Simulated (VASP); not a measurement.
A run of VASP 6.6.1 is set up as follows.

Contents of POSCAR:

```
Mg5Cd11O16
1.0
    9.1426910000      0.0000000000      0.0000000000
    0.0000000000      9.1426910000      0.0000000000
    0.0000000000      0.0000000000      9.1426910000
O Cd Mg
32 22 10
Direct
    0.2519920000      0.0186440000      0.9982970000
    0.2507660000      0.0014610000      0.4999330000
    0.2635120000      0.4890350000      0.9870310000
    0.2647580000      0.4997750000      0.5134900000
    0.7487640000      0.0005250000      0.0001770000
    0.7475070000      0.9850960000      0.5002060000
    0.7323950000      0.4987520000      0.9986550000
    0.7345000000      0.5103610000      0.5014710000
    0.0140070000      0.2528270000      0.9874470000
    0.0001410000      0.2512880000      0.5145750000
    0.9983770000      0.7483690000      0.9852710000
    0.9843780000      0.7471640000      0.5133290000
    0.4891800000      0.2653770000      0.0097760000
    0.5003360000      0.2664180000      0.4862120000
    0.4994680000      0.7337720000      0.9952850000
    0.5098240000      0.7349980000      0.5025990000
    0.9997710000      0.0015850000      0.2498280000
    0.0026730000      0.9895670000      0.7499750000
    0.0004440000      0.4982550000      0.2500740000
    0.0147400000      0.5023250000      0.7499340000
    0.4986380000      0.9787830000      0.2493080000
    0.4985850000      0.9842780000      0.7496270000
    0.4975660000      0.5050990000      0.2496750000
    0.4880730000      0.5092970000      0.7491360000
    0.2644160000      0.2525140000      0.2358670000
    0.2401840000      0.2627060000      0.7608770000
    0.2598230000      0.7489310000      0.2498350000
    0.2485770000      0.7367860000      0.7496140000
    0.7319340000      0.2493410000      0.2495200000
    0.7675440000      0.2499070000      0.7501460000
    0.7380280000      0.7483120000      0.2642590000
    0.7473730000      0.7472100000      0.7380820000
    0.0018350000      0.0018020000      0.9967590000
    0.9978050000      0.9982740000      0.5029540000
    0.0037190000      0.4998660000      0.9962870000
    0.9996710000      0.5011310000      0.5038050000
    0.4984910000      0.9997670000      0.0016100000
    0.5006530000      0.9965110000      0.4977150000
    0.2518250000      0.2534390000      0.5009200000
    0.2524160000      0.7479990000      0.9972410000
    0.2521900000      0.7475090000      0.5023130000
    0.7483240000      0.2515030000      0.9995790000
    0.7481670000      0.2509540000      0.5000890000
    0.7462480000      0.7481620000      0.9985090000
    0.2534130000      0.0023310000      0.2477480000
    0.2496130000      0.0000790000      0.7509600000
    0.2527920000      0.5002720000      0.2481670000
    0.7453130000      0.9983310000      0.2514350000
    0.7515970000      0.9965060000      0.7488590000
    0.7453370000      0.5009040000      0.2512850000
    0.7488990000      0.5010390000      0.7491580000
    0.0024430000      0.2496010000      0.2474270000
    0.9962000000      0.7504580000      0.2528050000
    0.4967840000      0.2545740000      0.7510910000
    0.4949240000      0.5017050000      0.9958920000
    0.4991490000      0.5044300000      0.5033860000
    0.2540280000      0.2563990000      0.9965720000
    0.7438350000      0.7457530000      0.5036000000
    0.2530530000      0.5009300000      0.7516810000
    0.0068770000      0.2584400000      0.7525420000
    0.0012000000      0.7464800000      0.7472930000
    0.4969960000      0.2694050000      0.2465330000
    0.5018280000      0.7429990000      0.2547020000
    0.5002830000      0.7419480000      0.7470490000
```

File INCAR.step1:

```
PREC     = Accurate       # precision mode
ENCUT    = 520            # plane-wave cutoff, eV
EDIFF    = 1E-5           # SCF threshold, eV
ISMEAR   = -1             # smearing method
SIGMA    = 0.05           # smearing width, eV
LREAL    = Auto         
LASPH    = T              # aspherical terms in the spheres
NELM     = 60             # most SCF steps
ALGO     = Normal         # electronic algorithm
ISIF     = 2              # what is computed and relaxed
LWAVE    = T              # write WAVECAR
GGA      = PE             # functional
NBANDS   = 276            # bands
LUSENCCL = F
```

File INCAR.step2:

```
PREC     = Accurate       # precision mode
ENCUT    = 520            # plane-wave cutoff, eV
EDIFF    = 1E-6           # SCF threshold, eV
ISMEAR   = -1             # smearing method
SIGMA    = 0.05           # smearing width, eV
LREAL    = Auto         
LASPH    = T              # aspherical terms in the spheres
NELM     = 60             # most SCF steps
ALGO     = Normal         # electronic algorithm
ISIF     = 2              # what is computed and relaxed
LWAVE    = F              # write WAVECAR
LCHARG   = T              # write CHGCAR
GGA      = PE             # functional
LHFCALC  = T              # exact exchange
HFSCREEN = 0.2079         # screening, 1/A
PRECFOCK = Fast         
LELF     = T              # ELF
LVHAR    = T            
ISTART   = 1            
NBANDS   = 276            # bands
LUSENCCL = F
```

KPOINTS

```
Automatic mesh
0
Gamma
  1 1 1
```

Potentials or basis: VASP PAW PBE potentials, release 64 (O, Cd, Mg).

Run with:

```console
$ cat potpaw_PBE.64/O/POTCAR potpaw_PBE.64/Cd/POTCAR potpaw_PBE.64/Mg/POTCAR > POTCAR
$ cp INCAR.step1 INCAR
$ mpirun -np 1 vasp_gam > vasp.out
$ cp INCAR.step2 INCAR
$ mpirun -np 1 vasp_gam > vasp.out
```

Problem. What does it give for the pressure?

Solution. 1.8 GPa.

Problem. Predict the largest force.

Solution. 0.156 eV/Å.

Problem. What does it give for the band gap on the k mesh?

Solution. 1.52 eV.

Stress tensor (GPa, compression positive):
```
 1.60 -0.28 -0.36
-0.28  1.97  0.09
-0.36  0.09  1.74
```

Caveat: the k points lie up to 0.69 Å⁻¹ apart; the PAW data sets were made with another functional, which shifts forces and pressure a little. A k mesh can miss the band edges.

Cost: the HSE06 single point behind this (64 atoms in its input) took 14 min of wall time on one NVIDIA H100 GPU, with one MPI rank of Intel Xeon Platinum 8481C (Sapphire Rapids). The host and GPU were shared with other jobs, which can slow a run.
